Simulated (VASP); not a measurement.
# W (Pm-3n) in VASP: further runs

W is run at these levels: r2SCAN; tasks: single point.

Everything below comes from runs of VASP 6.6.1. Logs are shortened: lines on timing, memory, paths and dates and some standing lists are left out, and cuts for length are marked.

**1. The cell of the first run**

The structure is cubic, space group Pm-3n (No. 223). The conventional cell has a = 5.053 Å, b = 5.053 Å, c = 5.053 Å, α = 90.00°, β = 90.00°, γ = 90.00°. W (site symmetry m-3) has 12 W at 2.82 Å within 3.7 Å. W (site symmetry -4m2) has 14 W at 2.53 to 3.09 Å within 3.3 Å.

**2. Single point, r2SCAN**

The input, POSCAR:

```
W
1.0
    5.0530320341      0.0000000000      0.0000000000
    0.0000000000      5.0530320341      0.0000000000
    0.0000000000      0.0000000000      5.0530320341
W
8
Direct
    0.0000000000      0.0000000000      0.0000000000
    0.5000000000      0.5000000000      0.5000000000
    0.0000000000      0.5000000000      0.2500000000
    0.0000000000      0.5000000000      0.7500000000
    0.2500000000      0.0000000000      0.5000000000
    0.7500000000      0.0000000000      0.5000000000
    0.5000000000      0.7500000000      0.0000000000
    0.5000000000      0.2500000000      0.0000000000
```

The input, INCAR.step1:

```
SYSTEM = W
PREC     = Accurate       ! precision mode
ENCUT    = 520            ! plane-wave cutoff, eV
ISMEAR   = 0              ! smearing method
SIGMA    = 0.15           ! smearing width, eV
LREAL    = .FALSE.        ! projectors in reciprocal space
LASPH    = .TRUE.         ! aspherical terms in the spheres
NELM     = 60             ! most SCF steps
NBANDS   = 66             ! bands
GGA      = PE             ! functional
ALGO     = Normal         ! electronic algorithm
EDIFF    = 1E-4           ! SCF threshold, eV
LWAVE    = .TRUE.         ! write WAVECAR
LCHARG   = .FALSE.        ! write CHGCAR
```

The input, INCAR.step2:

```
SYSTEM = W
PREC     = Accurate       ! precision mode
ENCUT    = 520            ! plane-wave cutoff, eV
EDIFF    = 1E-7           ! SCF threshold, eV
ISMEAR   = 0              ! smearing method
SIGMA    = 0.15           ! smearing width, eV
LREAL    = .FALSE.        ! projectors in reciprocal space
LASPH    = .TRUE.         ! aspherical terms in the spheres
NELM     = 60             ! most SCF steps
ALGO     = Normal         ! electronic algorithm
ISIF     = 2              ! what is computed and relaxed
LWAVE    = .FALSE.        ! write WAVECAR
LCHARG   = .FALSE.        ! write CHGCAR
METAGGA  = R2SCAN         ! meta-GGA
LMIXTAU  = .TRUE.       
NBANDS   = 66             ! bands
ISTART   = 1
```

The input, KPOINTS:

```
regular mesh
0
G
  8 8 8
  0 0 0
```

Potentials or basis: VASP PAW PBE potentials, release 64 (W_sv).

On the command line:

```sh
$ cat potpaw_PBE.64/W_sv/POTCAR > POTCAR
$ cp INCAR.step1 INCAR
$ mpirun -np 1 vasp_std > vasp.out
$ cp INCAR.step2 INCAR
$ mpirun -np 1 vasp_std > vasp.out
```

OUTCAR:

```text
SYSTEM = W
   PREC = Accurate
   ENCUT = 520
   EDIFF = 1E-7
   ISMEAR = 0
   LREAL = .FALSE.
   LASPH = .TRUE.
   NELM = 60
   ISIF = 2
   METAGGA = R2SCAN
   ISTART = 1

 ion  position               nearest neighbor table
   1  0.000  0.000  0.000-   3 2.82   4 2.82   5 2.82   6 2.82   7 2.82   8 2.82   5 2.82   6 2.82
                             3 2.82   4 2.82   7 2.82   8 2.82
   2  0.500  0.500  0.500-   3 2.82   4 2.82   5 2.82   6 2.82   7 2.82   8 2.82   7 2.82   8 2.82
                             5 2.82   6 2.82   3 2.82   4 2.82
   3  0.000  0.500  0.250-   4 2.53   4 2.53   1 2.82   2 2.82   1 2.82   2 2.82   8 3.09   5 3.09
                             6 3.09   5 3.09   6 3.09   7 3.09   7 3.09   8 3.09
   4  0.000  0.500  0.750-   3 2.53   3 2.53   1 2.82   2 2.82   1 2.82   2 2.82   8 3.09   5 3.09
                             6 3.09   5 3.09   6 3.09   7 3.09   7 3.09   8 3.09
   5  0.250  0.000  0.500-   6 2.53   6 2.53   1 2.82   1 2.82   2 2.82   2 2.82   8 3.09   4 3.09
                             7 3.09   8 3.09   3 3.09   3 3.09   4 3.09   7 3.09
   6  0.750  0.000  0.500-   5 2.53   5 2.53   1 2.82   1 2.82   2 2.82   2 2.82   8 3.09   4 3.09
                             7 3.09   8 3.09   3 3.09   3 3.09   4 3.09   7 3.09
   7  0.500  0.750  0.000-   8 2.53   8 2.53   1 2.82   2 2.82   2 2.82   1 2.82   3 3.09   4 3.09
                             5 3.09   6 3.09   5 3.09   6 3.09   3 3.09   4 3.09
   8  0.500  0.250  0.000-   7 2.53   7 2.53   1 2.82   2 2.82   2 2.82   1 2.82   3 3.09   4 3.09
                             5 3.09   6 3.09   5 3.09   6 3.09   3 3.09   4 3.09

  LATTYP: Found a simple cubic cell.
 ALAT       =     5.0530320341

  Lattice vectors:

 A1 = (   5.0530320341,   0.0000000000,   0.0000000000)
 A2 = (   0.0000000000,   5.0530320341,   0.0000000000)
 A3 = (   0.0000000000,   0.0000000000,   5.0530320341)

Analysis of symmetry for initial positions (statically):
=====================================================================
 Subroutine PRICEL returns:
 Original cell was already a primitive cell.

 Routine SETGRP: Setting up the symmetry group for a
 simple cubic supercell.

 Subroutine GETGRP returns: Found 48 space group operations
 (whereof 24 operations were pure point group operations)
 out of a pool of 48 trial point group operations.

The static configuration has the point symmetry T_h .
 The point group associated with its full space group is O_h .

Analysis of symmetry for dynamics (positions and initial velocities):
=====================================================================
 Subroutine PRICEL returns:
 Original cell was already a primitive cell.

 Routine SETGRP: Setting up the symmetry group for a
 simple cubic supercell.

 Subroutine GETGRP returns: Found 48 space group operations
 (whereof 24 operations were pure point group operations)
 out of a pool of 48 trial point group operations.

The dynamic configuration has the point symmetry T_h .
 The point group associated with its full space group is O_h .

 Subroutine INISYM returns: Found 48 space group operations
 (whereof 24 operations are pure point group operations),
 and found     1 'primitive' translations

----------------------------------------------------------------------------------------

                                     Primitive cell

  volume of cell :     129.0197

  direct lattice vectors                    reciprocal lattice vectors
     5.053032034  0.000000000  0.000000000     0.197900982  0.000000000  0.000000000
     0.000000000  5.053032034  0.000000000     0.000000000  0.197900982  0.000000000
     0.000000000  0.000000000  5.053032034     0.000000000  0.000000000  0.197900982

  length of vectors
     5.053032034  5.053032034  5.053032034     0.197900982  0.197900982  0.197900982

  position of ions in fractional coordinates (direct lattice)
     0.000000000  0.000000000  0.000000000
     0.500000000  0.500000000  0.500000000
     0.000000000  0.500000000  0.250000000
     0.000000000  0.500000000  0.750000000
     0.250000000  0.000000000  0.500000000
     0.750000000  0.000000000  0.500000000
     0.500000000  0.750000000  0.000000000
     0.500000000  0.250000000  0.000000000

  ion indices of the primitive-cell ions
   primitive index   ion index
                 1           1
                 2           2
                 3           3
                 4           4
                 5           5
                 6           6
                 7           7
                 8           8

----------------------------------------------------------------------------------------

 KPOINTS: regular mesh

Automatic generation of k-mesh.
 Grid dimensions read from file:
 generate k-points for:    8    8    8

 Generating k-lattice:

  Cartesian coordinates                     Fractional coordinates (reciprocal lattice)
     0.024737623  0.000000000  0.000000000     0.125000000  0.000000000  0.000000000
     0.000000000  0.024737623  0.000000000     0.000000000  0.125000000  0.000000000
     0.000000000  0.000000000  0.024737623     0.000000000  0.000000000  0.125000000

  Length of vectors
     0.024737623  0.024737623  0.024737623

  Shift w.r.t. Gamma in fractional coordinates (k-lattice)
     0.000000000  0.000000000  0.000000000

 Subroutine IBZKPT returns following result:
 ===========================================

 Found     35 irreducible k-points:

 Following reciprocal coordinates:
            Coordinates               Weight
  0.000000  0.000000  0.000000      1.000000
  0.125000  0.000000  0.000000      6.000000
  0.250000  0.000000  0.000000      6.000000
  0.375000  0.000000  0.000000      6.000000
  0.500000  0.000000  0.000000      3.000000
  0.125000  0.125000  0.000000     12.000000
[... 16 lines left out ...]
  0.375000  0.375000  0.125000     24.000000
  0.500000  0.375000  0.125000     24.000000
 [... further k-points ...]
   k-points           NKPTS =     35   k-points in BZ     NKDIM =     35   number of bands    NBANDS=     66
   number of dos      NEDOS =    301   number of ions     NIONS =      8
   total plane-waves  NPLWV =  64000
   dimension x,y,z NGX =    40 NGY =   40 NGZ =   40
   dimension x,y,z NGXF=    80 NGYF=   80 NGZF=   80
   ions per type =               8
   NGX,Y,Z   is equivalent  to a cutoff of  13.16, 13.16, 13.16 a.u.
   NGXF,Y,Z  is equivalent  to a cutoff of  26.32, 26.32, 26.32 a.u.
 SYSTEM =  W
   PREC   = accura    normal or accurate (medium, high low for compatibility)
   ISTART =      1    job   : 0-new  1-cont  2-samecut
   ICHARG =      0    charge: 1-file 2-atom 10-const
   ISPIN  =      1    spin polarized calculation?
   LNONCOLLINEAR =      F non collinear calculations
   LSORBIT =      F    spin-orbit coupling
   LASPH  =      T    aspherical Exc in radial PAW
   ENCUT  =  520.0 eV  38.22 Ry    6.18 a.u.   9.40  9.40  9.40*2*pi/ulx,y,z
   NELM   =     60;   NELMIN=  2; NELMDL=  0     # of ELM steps
   EDIFF  = 0.1E-06   stopping-criterion for ELM
   LREAL  =      F    real-space projection
   EDIFFG = 0.1E-05   stopping-criterion for IOM
   NSW    =      0    number of steps for IOM
   IBRION =     -1    ionic relax: 0-MD 1-quasi-New 2-CG
   NFREE  =      0    steps in history (QN), initial steepest desc. (CG)
   ISIF   =      2    stress and relaxation
   ISYM   =      2    0-nonsym 1-usesym 2-fastsym
   POTIM  = 0.5000    time-step for ionic-motion
   TEBEG  =    0.0;   TEEND  =   0.0 temperature during run
   PSTRESS=    0.0 pullay stress
   NELECT =     112.0000    total number of electrons
   NUPDOWN=      -1.0000    fix difference up-down
   EMIN   =  10.00;   EMAX   =-10.00  energy-range for DOS
   EFERMI =   0.00;   METHOD = LEGACY
   ISMEAR =     0;   SIGMA  =   0.15  broadening in eV -4-tet -1-fermi 0-gaus
   EFERMI_NEDOS =   21; number of points for ismear=-14 and -15
   IALGO  =     38    algorithm
   IMIX   =      4    mixing-type and parameters
     AMIX     =   0.40;   BMIX     =  1.00
     AMIX_MAG =   1.60;   BMIX_MAG =  1.00
  volume/ion in A,a.u.               =      16.13       108.83
  Fermi-wavevector in a.u.,A,eV,Ry     =   1.561692  2.951170 33.183013  2.438883
  Thomas-Fermi vector in A             =   2.664720
   LORBIT       =      0    0 simple, 1 ext, 2 COOP (PROOUT), +10 PAW based schemes
   METAGGA = R2SCAN    functional components
   LHFCALC =     F    Hartree Fock is set to
   AEXX    =    0.0000 exact exchange contribution
   IVDW    =     0    specifies the selected vdW correction
   LEPSILON=     F    determine dielectric tensor
   LRPA    =     F    only Hartree local field effects (RPA)
 non-spin polarized calculation
 Gauss-broadening in eV      SIGMA  =   0.15
  energy-cutoff  :      520.00
  volume of cell :      129.02
 maximum number of plane-waves:      3514
 NGX is ok and might be reduce to    40

 number of electron     111.9999965 magnetization

 Free energy of the ion-electron system (eV)
  ---------------------------------------------------
  ext. energy  EPLUGINS =         0.00000000
  ---------------------------------------------------
  free energy    TOTEN  =      -409.95559168 eV

  energy without entropy =     -409.93295266  energy(sigma->0) =     -409.94427217

 E-fermi :  10.8412     XC(G=0): -14.8310

 val. band max:       10.7810495211   @ k =   0.3750   0.3750   0.0000
 cond. band min:      10.8819326148   @ k =   0.3750   0.1250   0.1250
 fundamental gap:      0.1008830937
 Fermi energy:        10.8412237070

 k-point     1 :       0.0000    0.0000    0.0000
  band No.  band energies     occupation
      1     -65.1490      2.00000
      2     -65.0943      2.00000
      3     -65.0943      2.00000
      4     -64.9357      2.00000
      5     -64.9357      2.00000
      6     -64.9357      2.00000
[... 58 lines left out ...]
     65      12.7157      0.00000
     66      14.0839      0.00000

 k-point     2 :       0.1250    0.0000    0.0000
  band No.  band energies     occupation
      1     -65.1451      2.00000
      2     -65.0955      2.00000
      3     -65.0899      2.00000
      4     -64.9425      2.00000
      5     -64.9356      2.00000
      6     -64.9356      2.00000
[... 58 lines left out ...]
     65      13.6832      0.00000
     66      13.8953      0.00000

 k-point     3 :       0.2500    0.0000    0.0000
  band No.  band energies     occupation
      1     -65.1355      2.00000
      2     -65.0990      2.00000
      3     -65.0760      2.00000
      4     -64.9619      2.00000
      5     -64.9357      2.00000
      6     -64.9357      2.00000
[... 1438 lines left out ...]
     65      13.4152      0.00000
     66      13.7548      0.00000

 k-point    24 :       0.5000    0.3750    0.1250
  band No.  band energies     occupation
      1     -65.1023      2.00000
      2     -65.0604      2.00000
      3     -65.0246      2.00000
      4     -65.0206      2.00000
      5     -64.9888      2.00000
      6     -64.9423      2.00000
[... 58 lines left out ...]
     65      13.5018      0.00000
     66      13.7864      0.00000

 [... further k-points ...]

------------------------ aborting loop because EDIFF is reached ----------------------------------------

  FORCE on cell =-STRESS in cart. coord.  units (eV):
  Direction    XX          YY          ZZ          XY          YZ          ZX
  --------------------------------------------------------------------------------------
  -------------------------------------------------------------------------------------
  Total        1.0193796      1.0193796      1.0193796     -0.0000000      0.0000000     -0.0000000
  in kB       12.6587364     12.6587364     12.6587364     -0.0000000      0.0000000     -0.0000000
  external PRESSURE =      12.6587364 kB  Pullay stress =       0.0000000 kB

 VOLUME and BASIS-vectors are now :
 -----------------------------------------------------------------------------
  energy-cutoff  :      520.00
  volume of cell :      129.02
      direct lattice vectors                 reciprocal lattice vectors
     5.053032034  0.000000000  0.000000000     0.197900982  0.000000000  0.000000000
     0.000000000  5.053032034  0.000000000     0.000000000  0.197900982  0.000000000
     0.000000000  0.000000000  5.053032034     0.000000000  0.000000000  0.197900982

 POSITION                                       TOTAL-FORCE (eV/Angst)
 -----------------------------------------------------------------------------------
      0.00000      0.00000      0.00000        -0.000000     -0.000000      0.000000
      2.52652      2.52652      2.52652        -0.000000     -0.000000      0.000000
      0.00000      2.52652      1.26326         0.000000      0.000000     -0.000000
      0.00000      2.52652      3.78977        -0.000000     -0.000000      0.000000
      1.26326      0.00000      2.52652         0.000000      0.000000     -0.000000
      3.78977      0.00000      2.52652        -0.000000     -0.000000      0.000000
      2.52652      3.78977      0.00000        -0.000000      0.000000     -0.000000
      2.52652      1.26326      0.00000         0.000000     -0.000000      0.000000
 -----------------------------------------------------------------------------------
    total drift:                               -0.000000     -0.000000      0.000000

  FREE ENERGIE OF THE ION-ELECTRON SYSTEM (eV)
  ---------------------------------------------------
  free  energy   TOTEN  =      -409.9555916794 eV

  energy  without entropy=     -409.9329526628  energy(sigma->0) =     -409.94427217
```

Run time: 33 min. Hardware: 1 thread of Intel Xeon 8259CL, shared host; peak memory 0.38 GiB.

Results:

```
Free energy            : -409.9556 eV
Pressure               : 1.3 GPa
Band gap on the k mesh : zero (bands 56 and 57 overlap by 0.77 eV)
```

Caveat: the PAW data sets were made with another functional, which shifts forces and pressure a little; spin-orbit coupling is left out, which moves the levels of the heavy elements.

(Continued in part 2 of 2.)

The gap in the log of VASP goes by the Fermi energy; the results here count the filled bands.